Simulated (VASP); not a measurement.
## Al36C (a cell with a defect): single point with PBE

System: Al36C (a cell with a defect).

```
Al C
1.0
     0.00000    6.05839    6.05839
     6.05839    0.00000    6.05839
     8.07786    8.07786    0.00000
Al C
36 1
Direct
  0.99119 0.00460 0.99896
  0.99777 0.00360 0.24267
  0.00166 0.00497 0.50406
  0.99394 0.00676 0.75263
  0.99550 0.33633 0.99829
  0.99302 0.33629 0.25277
  0.99993 0.34135 0.50035
  0.99919 0.33917 0.74671
  0.99118 0.66760 0.00506
  0.99133 0.66817 0.25005
  0.03505 0.66939 0.48630
  0.99988 0.66771 0.75055
  0.33010 0.99952 0.99756
  0.32674 0.01232 0.24550
  0.33043 0.00196 0.50557
  0.33118 0.00059 0.75078
  0.32822 0.33505 0.00026
  0.32897 0.32609 0.25214
  0.34280 0.31764 0.50246
  0.33265 0.32561 0.75695
  0.33026 0.66985 0.99193
  0.34185 0.64720 0.22570
  0.34728 0.64624 0.53157
  0.32804 0.67017 0.75883
  0.65916 0.99986 0.00351
  0.66050 0.99806 0.25014
  0.68006 0.99225 0.49769
  0.66674 0.00032 0.75173
  0.65979 0.33301 0.00076
  0.66940 0.32395 0.24710
  0.67231 0.32625 0.50620
  0.66461 0.33855 0.75090
  0.66817 0.66493 0.99673
  0.63757 0.66542 0.26104
  0.67520 0.66669 0.50087
  0.67217 0.66611 0.74639
  0.28712 0.75942 0.35808
```

| Item | Value |
| --- | --- |
| Program | VASP 6.6.1 |
| Task | single point |
| Functional | PBE |
| Potentials or basis | VASP PAW PBE potentials, release 64 (Al, C) |
| Cutoff | 520 eV |
| k mesh | 2 × 2 × 2 |
| Occupations | methfessel-paxton, width 0.1 eV |
| Spin | no spin polarisation |

```yaml
Pressure: 1.6 GPa
Largest_force: 0.168 eV/Å
Band_gap_on_the_k_mesh: zero (bands 56 and 57 overlap by 0.78 eV)
```

Forces in eV/Å, atoms in the order of the input:
```
Al   0.000 -0.004 -0.001
Al   0.001 -0.001 -0.006
Al   0.007  0.001 -0.005
Al   0.001  0.002 -0.001
Al  -0.004 -0.007 -0.001
Al  -0.003  0.004 -0.002
Al   0.005  0.003 -0.007
Al   0.003  0.000 -0.009
Al  -0.001 -0.005  0.002
Al   0.006  0.003  0.001
Al   0.006 -0.008 -0.016
Al   0.001 -0.005 -0.006
Al   0.004 -0.005 -0.005
Al   0.014 -0.013  0.006
Al   0.005 -0.004 -0.005
Al   0.004 -0.004 -0.003
Al   0.000  0.000  0.002
Al   0.006  0.002 -0.001
Al   0.009 -0.008 -0.011
Al   0.002 -0.005 -0.006
Al   0.005 -0.001  0.000
Al   0.000  0.001 -0.020
Al   0.001 -0.010 -0.019
Al   0.000 -0.007  0.001
Al   0.000 -0.004  0.008
Al   0.001 -0.003  0.008
Al   0.002 -0.006 -0.006
Al   0.003 -0.001 -0.006
Al  -0.005 -0.003  0.000
Al  -0.001 -0.003 -0.003
Al   0.005 -0.001 -0.004
Al   0.007  0.006 -0.004
Al  -0.003 -0.005 -0.003
Al  -0.009  0.006  0.020
Al   0.008 -0.003 -0.007
Al   0.006 -0.001 -0.006
C   -0.084  0.090  0.114
```

Stress tensor (GPa, compression positive):
```
 2.25  2.02  0.49
 2.02  2.44 -0.49
 0.49 -0.49  0.24
```

Levels at points of the mesh, in eV from the Fermi level:
| k point | band 51 | band 52 | band 53 | band 54 | band 55 | band 56 | band 57 | band 58 | band 59 | band 60 |
| --- | --- | --- | --- | --- | --- | --- | --- | --- | --- | --- |
| (0.00, 0.00, 0.00) | -1.01 | -0.98 | -0.91 | -0.57 | -0.35 | -0.30 | -0.04 | 0.21 | 0.26 | 0.28 |
| (0.50, 0.00, 0.00) | -0.89 | -0.82 | -0.72 | -0.58 | -0.22 | 0.00 | 0.15 | 0.26 | 0.48 | 0.58 |
| (0.00, 0.50, 0.00) | -0.92 | -0.82 | -0.72 | -0.63 | -0.20 | 0.03 | 0.18 | 0.28 | 0.45 | 0.62 |
| (0.50, 0.50, 0.00) | -0.92 | -0.92 | -0.52 | -0.37 | -0.18 | -0.04 | 0.20 | 0.21 | 0.38 | 0.47 |
| (0.00, 0.00, 0.50) | -1.22 | -1.14 | -1.02 | -0.84 | -0.78 | -0.71 | -0.57 | -0.45 | -0.20 | -0.16 |
| (0.50, 0.00, 0.50) | -1.07 | -0.86 | -0.64 | -0.47 | 0.00 | 0.19 | 0.31 | 0.53 | 0.65 | 0.76 |
| (0.00, 0.50, 0.50) | -1.02 | -0.84 | -0.78 | -0.49 | 0.04 | 0.19 | 0.28 | 0.54 | 0.66 | 0.68 |
| (0.50, 0.50, 0.50) | -0.86 | -0.78 | -0.77 | -0.16 | -0.04 | 0.21 | 0.37 | 0.57 | 0.60 | 0.76 |

It took 11 min on 1 thread of Intel(R) Xeon(R) Platinum 8559C (Emerald Rapids) (shared host), peak memory 0.81 GiB.

Caveat: the k points lie up to 0.45 Å⁻¹ apart, too coarse for converged energies and pressures of a metal.
